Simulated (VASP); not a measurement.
C: single point with LDA

Crystal: C.

```
C
1.0
     2.48965    0.00000    0.00000
    -1.24482    2.15610    0.00000
     0.00000    0.00000    8.21327
C
8
Direct
  0.00000 0.00000 0.09293
  0.00000 0.00000 0.59293
  0.00000 0.00000 0.40707
  0.00000 0.00000 0.90707
  0.33333 0.66667 0.15557
  0.66667 0.33333 0.65557
  0.33333 0.66667 0.34443
  0.66667 0.33333 0.84443
```

```json
{"Program": "VASP 6.6.1", "Task": "single point", "Functional": "LDA", "Potentials or basis": "VASP PAW LDA potentials, release 64 (C)", "Cutoff": "600 eV", "k mesh": "9 × 9 × 4", "Occupations": "gaussian, width 0.1 eV", "Spin": "no spin polarisation", "Dipole correction": "no", "Further INCAR settings": "ALGO = Normal; EDIFF = 1e-06; NBANDS = 26"}
```

* Pressure: 1.0 GPa
* Largest force: 0.009 eV/Å
* Band gap on the k mesh: 4.60 eV (least direct gap 5.32 eV)

Forces on the atoms (eV/Å):
```
C    0.000  0.000  0.005
C    0.000  0.000  0.005
C    0.000  0.000 -0.005
C    0.000  0.000 -0.005
C    0.000  0.000 -0.009
C    0.000  0.000 -0.009
C    0.000  0.000  0.009
C    0.000  0.000  0.009
```

Stress tensor (GPa, compression positive):
```
0.94 0.00 0.00
0.00 0.94 0.00
0.00 0.00 1.06
```

Levels at points of the mesh, in eV from the valence-band top:
```csv
k point,band 12,band 13,band 14,band 15,band 16,band 17,band 18,band 19,band 20,band 21
"(0.00, 0.00, 0.00)",-1.77,-1.77,-0.25,0.00,0.00,5.32,5.32,5.50,7.15,7.15
"(0.00, 0.00, 0.50)",-2.68,-0.67,-0.67,-0.67,-0.67,6.10,6.10,6.10,6.10,6.79
```

Wall time 27 s on 1 thread of Intel(R) Xeon(R) Processor (Emerald Rapids), with other jobs on the host, peak memory 0.16 GiB.

A k mesh can miss the band edges.
